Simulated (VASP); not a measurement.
Li: single point with PBEsol

The system is Li.

```
Li
1.0
     3.05070    0.00000    0.00000
    -1.52535    2.64198    0.00000
     0.00000    0.00000   10.02618
Li
4
Direct
  0.00000 0.00000 0.00000
  0.00000 0.00000 0.50000
  0.33333 0.66667 0.25000
  0.66667 0.33333 0.75000
```

This isn't the form of Li at room conditions, which is bcc.

- Program: VASP 6.6.1
- Task: single point
- Functional: PBEsol
- Potentials or basis: VASP PAW PBE potentials, release 64 (Li_sv)
- Cutoff: 520 eV
- k mesh: 18 × 18 × 4
- Occupations: gaussian, width 0.1 eV
- Spin: no spin polarisation

| Property | Result |
| --- | --- |
| Band gap on the k mesh | zero (bands 6 and 7 overlap by 4.04 eV) |

Levels at points of the mesh, in eV from the Fermi level:
| k point | band 3 | band 4 | band 5 | band 6 | band 7 | band 8 | band 9 | band 10 |
| --- | --- | --- | --- | --- | --- | --- | --- | --- |
| (0.00, 0.00, 0.00) | -45.90 | -45.89 | -3.56 | -2.46 | -2.46 | -0.06 | 2.89 | 7.90 |
| (0.50, 0.00, 0.00) | -45.89 | -45.89 | -0.05 | 0.50 | 0.69 | 1.27 | 3.37 | 3.42 |
| (0.00, 0.00, 0.50) | -45.90 | -45.90 | -3.29 | -3.29 | -1.14 | -1.14 | 4.64 | 4.64 |
| (0.50, 0.00, 0.50) | -45.89 | -45.89 | 0.13 | 0.13 | 1.06 | 1.06 | 3.68 | 3.68 |

It took 52 s on 1 thread of Intel(R) Xeon(R) 6975P-C (Granite Rapids) (shared host), peak memory 0.24 GiB.
